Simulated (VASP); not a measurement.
Wanted: the native input for a VASP 6.6.1 run.

- Task: single point
- Functional: r2SCAN
- Potentials or basis: VASP PAW PBE potentials, release 64 (B, N)
- Cutoff: 660 eV
- k mesh: 9 × 9 × 4
- Occupations: methfessel-paxton, width 0.001 eV
- Spin: no spin polarisation
- Dipole correction: no
- Further INCAR settings: ALGO = Normal; EDIFF = 1e-06; NBANDS = 16

BN:

```
B N
1.0
     2.49134    0.00000    0.00000
    -1.24567    2.15756    0.00000
     0.00000    0.00000    4.00106
B N
2 2
Cartesian
  0.0000 0.0000 0.0000
  0.0000 0.0000 2.0005
  0.0000 1.4384 1.0003
  1.2457 0.7192 3.0008
```

These files were run (other wordings do the same):

POSCAR

```
BN
1.0
    2.4913353474      0.0000000000      0.0000000000
   -1.2456676737      2.1575597002      0.0000000000
    0.0000000000      0.0000000000      4.0010591824
B N
2 2
Direct
    0.0000000000      0.0000000000      0.0000000000
    0.0000000000      0.0000000000      0.5000000000
    0.3333333333      0.6666666667      0.2500000000
    0.6666666667      0.3333333333      0.7500000000
```

INCAR.step1

```
PREC     = Accurate       # precision mode
ENCUT    = 660            # plane-wave cutoff, eV
ISMEAR   = 1              # smearing method
SIGMA    = 0.001          # smearing width, eV
LREAL    = F              # projectors in reciprocal space
LASPH    = T              # aspherical terms in the spheres
NELM     = 120            # most SCF steps
NBANDS   = 16             # bands
GGA      = PE             # functional
ALGO     = Normal         # electronic algorithm
EDIFF    = 1E-5           # SCF threshold, eV
LWAVE    = T              # write WAVECAR
LCHARG   = F              # write CHGCAR
GGA_COMPAT= F
```

INCAR.step2

```
PREC     = Accurate       # precision mode
ENCUT    = 660            # plane-wave cutoff, eV
EDIFF    = 1E-6           # SCF threshold, eV
ISMEAR   = 1              # smearing method
SIGMA    = 0.001          # smearing width, eV
LREAL    = F              # projectors in reciprocal space
LASPH    = T              # aspherical terms in the spheres
NELM     = 120            # most SCF steps
ALGO     = Normal         # electronic algorithm
ISIF     = 2              # what is computed and relaxed
LWAVE    = F              # write WAVECAR
LCHARG   = T              # write CHGCAR
METAGGA  = R2SCAN         # meta-GGA
LMIXTAU  = T            
LELF     = T              # ELF
LVHAR    = T            
NBANDS   = 16             # bands
ISTART   = 1            
GGA_COMPAT= F
```

KPOINTS

```
regular mesh
0
Gamma
  9 9 4
```

Potentials or basis: VASP PAW PBE potentials, release 64 (B, N).

Command:

```sh
$ cat potpaw_PBE.64/B/POTCAR potpaw_PBE.64/N/POTCAR > POTCAR
$ cp INCAR.step1 INCAR
$ mpirun -np 1 vasp_std > vasp.out
$ cp INCAR.step2 INCAR
$ mpirun -np 1 vasp_std > vasp.out
```

It gave:

- Pressure: 0.4 GPa
- Band gap on the k mesh: 1.85 eV (least direct gap 5.88 eV)

Caveat: the PAW data sets were made with another functional, which shifts forces and pressure a little.

Run time: 67 s on 1 thread of Intel Xeon 8481C (shared host), peak memory 0.16 GiB.
